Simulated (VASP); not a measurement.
A run of VASP 6.6.1 is set up as follows.

INCAR

```
ALGO     = Normal         # electronic algorithm
EDIFF    = 1E-6           # SCF threshold, eV
ENCUT    = 520            # plane-wave cutoff, eV
GGA      = PS             # functional
ISIF     = 2              # what is computed and relaxed
ISMEAR   = -1             # smearing method
LASPH    = True           # aspherical terms in the spheres
LCHARG   = False          # write CHGCAR
LREAL    = False          # projectors in reciprocal space
LWAVE    = False          # write WAVECAR
NBANDS   = 35             # bands
NELM     = 100            # most SCF steps
PREC     = Accurate       # precision mode
SIGMA    = 0.05           # smearing width, eV
```

File KPOINTS:

```
k-points
0
Gamma
  6 3 9
```

The input POSCAR:

```
Al2O3
1.0
    4.6137770000      0.0000000000      0.0000000000
    0.0000000000      9.5632790000      0.0000000000
    0.0000000000      0.0000000000      3.1198620000
Al O
4 6
Direct
    0.9829750000      0.8245730000      0.0000000000
    0.0170250000      0.1754270000      0.0000000000
    0.4829750000      0.6754270000      0.5000000000
    0.5170250000      0.3245730000      0.5000000000
    0.5000000000      0.5000000000      0.5000000000
    0.1236350000      0.7530500000      0.5000000000
    0.3763650000      0.2530500000      0.0000000000
    0.6236350000      0.7469500000      0.0000000000
    0.0000000000      0.0000000000      0.0000000000
    0.8763650000      0.2469500000      0.5000000000
```

Potentials or basis: VASP PAW PBE potentials, release 64 (Al, O).

Launch:

```bash
$ cat potpaw_PBE.64/Al/POTCAR potpaw_PBE.64/O/POTCAR > POTCAR
$ mpirun -np 1 vasp_std > vasp.out
```

**Question.** What does it give for the pressure?

**Answer.** -2.4 GPa.

**Question.** Estimate the band gap on the k mesh.

**Answer.** 3.42 eV.

Forces on the atoms (eV/Å):
```
Al  -0.051 -0.077  0.000
Al   0.051  0.077  0.000
Al  -0.051  0.077  0.000
Al   0.051 -0.077  0.000
O    0.000  0.000  0.000
O    0.156 -0.072  0.000
O   -0.156 -0.072  0.000
O    0.156  0.072  0.000
O    0.000  0.000  0.000
O   -0.156  0.072  0.000
```

Caveat: the stress differs along the axes, from -6 to -0 GPa; the PAW data sets were made with another functional, which shifts forces and pressure a little. A k mesh can miss the band edges.

The PBEsol single point behind this (10 atoms in its input) needed 76 s on one MPI rank of Intel Xeon 6975P-C (Granite Rapids). The host was shared with other jobs, which can slow a run.
